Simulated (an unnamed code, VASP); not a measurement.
**H5ClO2: VASP beside the unnamed code**

```xyz
32
Lattice="3.9245 0.0000 0.0000 0.0000 11.9843 0.0000 -1.2700 0.0000 6.5917" Properties=species:S:1:pos:R:3 pbc="T T T"
H    -0.2641    7.2180    5.9762
H     2.2837    1.2258    3.9112
H     2.9186    4.7663    0.6154
H     0.3708   10.7585    2.6804
H    -0.1700    5.7646    5.3214
H     2.1895   11.7568    4.5661
H     2.8245    6.2197    1.2703
H     0.4650    0.2276    2.0256
H     2.0609    8.3118    3.7520
H    -0.0414    2.3196    6.1355
H     0.5936    3.6725    2.8397
H     2.6959    9.6647    0.4561
H     1.5070   10.8179    1.0112
H     1.7825    4.8258    2.2846
H     1.1475    1.1664    5.5805
H     0.8720    7.1585    4.3070
H     0.3422   10.2080    5.9682
H     1.6773    4.2158    3.9193
H     2.3123    1.7763    0.6234
H     0.9772    7.7685    2.6724
Cl   -0.7310    9.9101    4.3033
Cl    2.7505    3.9179    5.5842
Cl    3.3855    2.0742    2.2884
Cl   -0.0960    8.0664    1.0074
O     0.1978    6.6750    5.3019
O     1.8218    0.6829    4.5856
O     2.4568    5.3093    1.2897
O     0.8327   11.3014    2.0061
O     1.5207    7.5208    3.4743
O     0.4989    1.5287    6.4132
O     1.1338    4.4635    3.1173
O     2.1556   10.4556    0.1785
```

Alike in both runs: task electric field gradients; functional r2SCAN; k mesh 6 × 2 × 4; occupations fermi-dirac, width 0.02 eV; no spin polarisation.

|  | VASP | unnamed code |
| --- | --- | --- |
| version | VASP 6.6.1 | unnamed code |
| potentials or method | VASP PAW PBE potentials, release 64 (H_h, Cl, O_h) | plane-wave PAW, scalar-relativistic |
| plane-wave cutoff (eV) | 910 | 500 |
| valence electrons in the cell | 96 | 96 |

```tsv
	VASP	unnamed code	unnamed code less VASP
gap on the k mesh at the Fermi level (eV)	5.90	5.90	-0.004
rms of the force components (eV/Å)	0.033	0.050	+0.0170
size of Vzz on the site where it differs most (V/Å²)	157.8	160.0	+2.13
```

VASP's potentials were made for PBE, not for r2SCAN. Atom by atom the forces differ by 0.023 eV/Å (rms over components). With one functional, cell and mesh, what is left measures potentials, basis and numerics.

Noted on VASP's run: the cutoff is under 1.25 times that of the potentials, so the pressure is a little rough.

Run times:

- unnamed code: 123 s of wall time on 1 thread of an Arm Neoverse V1, started by `dft run input.yaml --threads 1 --pin off --max-ram 2560MiB --backend cpu --events-out ev --progress --plain --runs-dir out`.

Each time is that of a single run on a shared host, so it is rough. A run may also have computed things that aren't shown. The unnamed code was a development build. These times show the scale of the cost.
